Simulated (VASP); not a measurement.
# BaTiO3 (P1) in VASP: notebook

Runs on BaTiO3. Level: PBE. Tasks: single point.

Program: VASP 6.6.1. These are calculated values, not measurements. Logs are shortened: lines on timing, memory, paths and dates and some standing lists are left out, and cuts for length are marked.

## (1) The cell of the first run

The typed cell holds 5 atoms: a = 3.968 Å, b = 4.203 Å, c = 3.987 Å, α = 90.27°, β = 91.09°, γ = 88.62°.

## (2) Single point, PBE

Input file INCAR:

```
ALGO = Normal
EDIFF = 1E-6
ENCUT = 1340
GGA = PE
GGA_COMPAT = False
ISIF = 2
ISMEAR = 0
LASPH = True
LCHARG = True
LELF = True
LREAL = False
LVHAR = True
LWAVE = False
NBANDS = 28
NELM = 120
PREC = Accurate
SIGMA = 0.01
```

Input file KPOINTS:

```
k-points
0
Gamma
  4 4 4
```

Input file POSCAR:

```
BaTiO3
1.0
    3.9672358140      0.0490579631     -0.0375771618
    0.0490579631      4.2024924076     -0.0094442070
   -0.0377468780     -0.0094941235      3.9867531763
Ba Ti O
1 1 3
Direct
    0.0085000000      0.9970600000      0.0281600000
    0.5262100000      0.5032200000      0.4668900000
    0.4648300000      0.5315200000      0.0142500000
    0.4559600000      0.9838900000      0.4934600000
    0.0050800000      0.4811500000      0.5275000000
```

Potentials or basis: VASP PAW PBE potentials, release 64 (Ba_sv, Ti_sv, O_h).

Command:

```
cat potpaw_PBE.64/Ba_sv/POTCAR potpaw_PBE.64/Ti_sv/POTCAR potpaw_PBE.64/O_h/POTCAR > POTCAR
mpirun -np 1 vasp_std > vasp.out
```

OUTCAR:

```text
EDIFF = 1E-6
   ENCUT = 1340
   GGA = PE
   ISIF = 2
   ISMEAR = 0
   LASPH = True
   LREAL = False
   NELM = 120
   PREC = Accurate

 ion  position               nearest neighbor table
   1  0.008  0.997  0.028-   4 2.54   3 2.63   4 2.80   5 2.84   5 2.86   4 2.90   3 2.92   5 2.94
                             3 2.95   5 2.95   4 3.03   3 3.08   2 3.34   2 3.36   2 3.37   2 3.44
   2  0.526  0.503  0.467-   3 1.82   5 1.91   4 2.04   5 2.09   3 2.20   4 2.21   1 3.34   1 3.36
                             1 3.37   1 3.44   1 3.59   1 3.60   1 3.67   1 3.77
   3  0.465  0.532  0.014-   2 1.82   2 2.20   1 2.63   1 2.92   1 2.95   1 3.08
   4  0.456  0.984  0.493-   2 2.04   2 2.21   1 2.54   1 2.80   1 2.90   1 3.03
   5  0.005  0.481  0.528-   2 1.91   2 2.09   1 2.84   1 2.86   1 2.94   1 2.95

  LATTYP: Found a triclinic cell.
 ALAT       =     5.8488039177
 B/A-ratio  =     0.6783809346
 C/A-ratio  =     0.9881171608
 COS(alpha) =     0.0044097203
 COS(beta)  =     0.5231982337
 COS(gamma) =     0.6956669043

  Lattice vectors:

 A1 = (  -4.0162937771,  -4.2515503707,   0.0470213688)
 A2 = (  -3.9672358140,  -0.0490579631,   0.0375771618)
 A3 = (  -0.0113110851,  -4.1929982841,  -3.9773089693)

Analysis of symmetry for initial positions (statically):
=====================================================================
 Subroutine PRICEL returns:
 Original cell was already a primitive cell.

 Routine SETGRP: Setting up the symmetry group for a
 triclinic supercell.

 Subroutine GETGRP returns: Found  1 space group operations
 (whereof  1 operations were pure point group operations)
 out of a pool of  2 trial point group operations.

The static configuration has the point symmetry C_1 .

Analysis of symmetry for dynamics (positions and initial velocities):
=====================================================================
 Subroutine PRICEL returns:
 Original cell was already a primitive cell.

 Routine SETGRP: Setting up the symmetry group for a
 triclinic supercell.

 Subroutine GETGRP returns: Found  1 space group operations
 (whereof  1 operations were pure point group operations)
 out of a pool of  2 trial point group operations.

The dynamic configuration has the point symmetry C_1 .

 Subroutine INISYM returns: Found  1 space group operations
 (whereof  1 operations are pure point group operations),
 and found     1 'primitive' translations

----------------------------------------------------------------------------------------

                                     Primitive cell

[... 99 lines left out ...]
   NSW    =      0    number of steps for IOM
   IBRION =     -1    ionic relax: 0-MD 1-quasi-New 2-CG
   NFREE  =      0    steps in history (QN), initial steepest desc. (CG)
   ISIF   =      2    stress and relaxation
   ISYM   =      2    0-nonsym 1-usesym 2-fastsym
   POTIM  = 0.5000    time-step for ionic-motion
   TEBEG  =    0.0;   TEEND  =   0.0 temperature during run
   PSTRESS=    0.0 pullay stress
   NELECT =      40.0000    total number of electrons
   NUPDOWN=      -1.0000    fix difference up-down
   EMIN   =  10.00;   EMAX   =-10.00  energy-range for DOS
   EFERMI =   0.00;   METHOD = LEGACY
   ISMEAR =     0;   SIGMA  =   0.01  broadening in eV -4-tet -1-fermi 0-gaus
   EFERMI_NEDOS =   21; number of points for ismear=-14 and -15
   IALGO  =     38    algorithm
   IMIX   =      4    mixing-type and parameters
     AMIX     =   0.40;   BMIX     =  1.00
     AMIX_MAG =   1.60;   BMIX_MAG =  1.00
  volume/ion in A,a.u.               =      13.29        89.69
  Fermi-wavevector in a.u.,A,eV,Ry     =   1.382265  2.612102 25.996060  1.910657
  Thomas-Fermi vector in A             =   2.506972
   LORBIT       =      0    0 simple, 1 ext, 2 COOP (PROOUT), +10 PAW based schemes
   GGA     = PE    functional components
   LHFCALC =     F    Hartree Fock is set to
   AEXX    =    0.0000 exact exchange contribution
   IVDW    =     0    specifies the selected vdW correction
   LEPSILON=     F    determine dielectric tensor
   LRPA    =     F    only Hartree local field effects (RPA)
 non-spin polarized calculation
 Gauss-broadening in eV      SIGMA  =   0.01
  energy-cutoff  :     1340.00
  volume of cell :       66.45
 maximum number of plane-waves:      7419
   NGX = 23   NGY = 25   NGZ = 23

 number of electron      39.9999999 magnetization

 Free energy of the ion-electron system (eV)
  ---------------------------------------------------
  ext. energy  EPLUGINS =         0.00000000
  ---------------------------------------------------
  free energy    TOTEN  =       -39.53223384 eV

  energy without entropy =      -39.53223384  energy(sigma->0) =      -39.53223384

 E-fermi :   4.0005     XC(G=0): -11.0533

 val. band max:        3.9275252217   @ k =   0.5000   0.5000   0.5000
 cond. band min:       6.0500394326   @ k =   0.0000   0.0000   0.0000
 fundamental gap:      2.1225142109
 Fermi energy:         4.0004850919

 k-point     1 :       0.0000    0.0000    0.0000
  band No.  band energies     occupation
      1     -52.6383      2.00000
      2     -28.9238      2.00000
      3     -28.8561      2.00000
      4     -28.8416      2.00000
      5     -20.9760      2.00000
      6     -13.0214      2.00000
[... 733 lines left out ...]
     27      11.2962      0.00000
     28      11.7633      0.00000

 [... further k-points ...]

------------------------ aborting loop because EDIFF is reached ----------------------------------------

  FORCE on cell =-STRESS in cart. coord.  units (eV):
  Direction    XX          YY          ZZ          XY          YZ          ZX
  --------------------------------------------------------------------------------------
  -------------------------------------------------------------------------------------
  Total        1.4087849     -1.5878656      2.7740317     -0.9683609      0.5125820      0.6693090
  in kB       33.9660251    -38.2836874     66.8823378    -23.3473327     12.3584315     16.1371446
  external PRESSURE =      20.8548918 kB  Pullay stress =       0.0000000 kB

 VOLUME and BASIS-vectors are now :
 -----------------------------------------------------------------------------
  energy-cutoff  :     1340.00
  volume of cell :       66.45
      direct lattice vectors                 reciprocal lattice vectors
     3.967235814  0.049057963 -0.037577162     0.252123546 -0.002937825  0.002380128
     0.049057963  4.202492408 -0.009444207    -0.002937821  0.237989535  0.000538937
    -0.037746878 -0.009494123  3.986753176     0.002369432  0.000536082  0.250854388

 POSITION                                       TOTAL-FORCE (eV/Angst)
 -----------------------------------------------------------------------------------
      0.08157      4.19029      0.10253        -0.394871      0.155104     -1.088824
      2.09466      2.13616      1.83685        -0.542179      0.623565      0.950936
      1.86963      2.25638      0.03432         1.051012     -0.959596      0.192101
      1.83854      4.15247      1.94088         1.387022      0.105239      0.426862
      0.02385      2.01727      2.09828        -1.500984      0.075688     -0.481076
 -----------------------------------------------------------------------------------
    total drift:                                0.000746      0.000083      0.000054

  FREE ENERGIE OF THE ION-ELECTRON SYSTEM (eV)
  ---------------------------------------------------
  free  energy   TOTEN  =       -39.5322338397 eV

  energy  without entropy=      -39.5322338397  energy(sigma->0) =      -39.53223384
```

stdout:

```text
POSCAR found type information on POSCAR BaTiO
 POSCAR found :  3 types and       5 ions
 scaLAPACK will be used
 LDA part: xc-table for (Slater+PW92), standard interpolation
 POSCAR, INCAR and KPOINTS ok, starting setup
 FFT: planning ... GRIDC
 FFT: planning ... GRID_SOFT
 FFT: planning ... GRID
 WAVECAR not read
 entering main loop
```

Run time: 3.8 min. Hardware: 1 thread of Intel Xeon Platinum 8259CL at 2.50GHz (Skylake/Cascade Lake), shared host; peak memory 0.53 GiB.

What came out:

- Free energy: -39.5322 eV
- Pressure: 2.1 GPa
- Largest force: 1.578 eV/Å
- Band gap on the k mesh: 2.12 eV (least direct gap 2.45 eV)

Forces in eV/Å, atoms in the order of the input:
```
Ba  -0.395  0.155 -1.089
Ti  -0.542  0.624  0.951
O    1.051 -0.960  0.192
O    1.387  0.105  0.427
O   -1.501  0.076 -0.481
```

Stress tensor (GPa, compression positive):
```
 3.40 -2.33  1.61
-2.33 -3.83  1.24
 1.61  1.24  6.69
```

Caveat: the stress differs along the axes, from -4 to 7 GPa; spin-orbit coupling is left out, which moves the levels of the heavy elements; forces of over 1 eV/Å act on the atoms, so gaps and moduli don't describe the material at rest. A k mesh can miss the band edges.

## (3) Single point, PBE

This run uses another cell than the first one, of 13.42 Å³/atom.

Input file INCAR:

```
SYSTEM = BaTiO3
PREC     = Accurate       ! precision mode
ENCUT    = 1340           ! plane-wave cutoff, eV
EDIFF    = 1E-6           ! SCF threshold, eV
ISMEAR   = 0              ! smearing method
SIGMA    = 0.01           ! smearing width, eV
LREAL    = .FALSE.        ! projectors in reciprocal space
LASPH    = .TRUE.         ! aspherical terms in the spheres
NELM     = 120            ! most SCF steps
ALGO     = Normal         ! electronic algorithm
ISIF     = 2              ! what is computed and relaxed
LWAVE    = .FALSE.        ! write WAVECAR
LCHARG   = .TRUE.         ! write CHGCAR
GGA      = PE             ! functional
LELF     = .TRUE.         ! ELF
LVHAR    = .TRUE.       
NBANDS   = 28             ! bands
GGA_COMPAT= .FALSE.
```

Input file KPOINTS:

```
Automatic mesh
0
G
  4 4 4
  0 0 0
```

POSCAR, as its differences from that of step 2:

```diff
@@ -2,5 +2,5 @@
 1.0
-    3.9672358140      0.0490579631     -0.0375771618
-    0.0490579631      4.2024924076     -0.0094442070
-   -0.0377468780     -0.0094941235      3.9867531763
+    3.9804821087      0.0492217639     -0.0377026291
+    0.0492217639      4.2165242059     -0.0094757405
+   -0.0378729119     -0.0095258237      4.0000646379
 Ba Ti O
```

Potentials or basis: VASP PAW PBE potentials, release 64 (Ba_sv, Ti_sv, O_h).

Command:

```
cat potpaw_PBE.64/Ba_sv/POTCAR potpaw_PBE.64/Ti_sv/POTCAR potpaw_PBE.64/O_h/POTCAR > POTCAR
mpirun -np 1 vasp_std > vasp.out
```

Wall time 5.5 min (1 thread of Intel Xeon Platinum 8259CL at 2.50GHz (Skylake/Cascade Lake), shared host); peak memory 0.52 GiB.

It converged, with:

```
Free energy            : -39.5387 eV
Pressure               : 0.5 GPa
Largest force          : 1.617 eV/Å
Band gap on the k mesh : 2.10 eV (least direct gap 2.44 eV)
```

Forces in eV/Å, atoms in the order of the input:
```
Ba  -0.357  0.143 -1.055
Ti  -0.521  0.659  0.854
O    1.050 -0.950  0.296
O    1.366  0.072  0.401
O   -1.537  0.076 -0.496
```

Stress tensor (GPa, compression positive):
```
 1.68 -2.25  1.47
-2.25 -5.06  1.30
 1.47  1.30  4.94
```

Levels at points of the mesh, in eV from the valence-band top:
| k point | band 17 | band 18 | band 19 | band 20 | band 21 | band 22 | band 23 | band 24 |
| --- | --- | --- | --- | --- | --- | --- | --- | --- |
| (0.00, 0.00, 0.00) | -1.14 | -0.84 | -0.44 | -0.34 | 2.10 | 2.26 | 2.93 | 3.78 |
| (0.50, 0.00, 0.00) | -1.79 | -1.72 | -0.82 | -0.73 | 2.29 | 3.54 | 3.71 | 3.92 |
| (0.00, 0.50, 0.00) | -1.56 | -1.23 | -1.16 | -0.77 | 2.86 | 2.98 | 3.31 | 4.46 |
| (0.50, 0.50, 0.00) | -1.41 | -1.37 | -1.28 | -0.14 | 3.18 | 3.64 | 3.73 | 4.70 |
| (0.00, 0.00, 0.50) | -1.82 | -1.46 | -1.06 | -0.77 | 2.40 | 3.37 | 3.68 | 3.93 |
| (0.50, 0.00, 0.50) | -1.43 | -0.68 | -0.49 | -0.13 | 3.52 | 3.62 | 3.85 | 4.25 |
| (0.00, 0.50, 0.50) | -1.57 | -1.13 | -1.09 | -0.24 | 3.03 | 3.67 | 3.74 | 4.63 |
| (0.50, 0.50, 0.50) | -2.17 | -0.18 | -0.05 | 0.00 | 3.64 | 3.84 | 3.98 | 5.73 |

Caveat: the stress differs along the axes, from -5 to 5 GPa; spin-orbit coupling is left out, which moves the levels of the heavy elements; forces of over 1 eV/Å act on the atoms, so gaps and moduli don't describe the material at rest. A k mesh can miss the band edges.
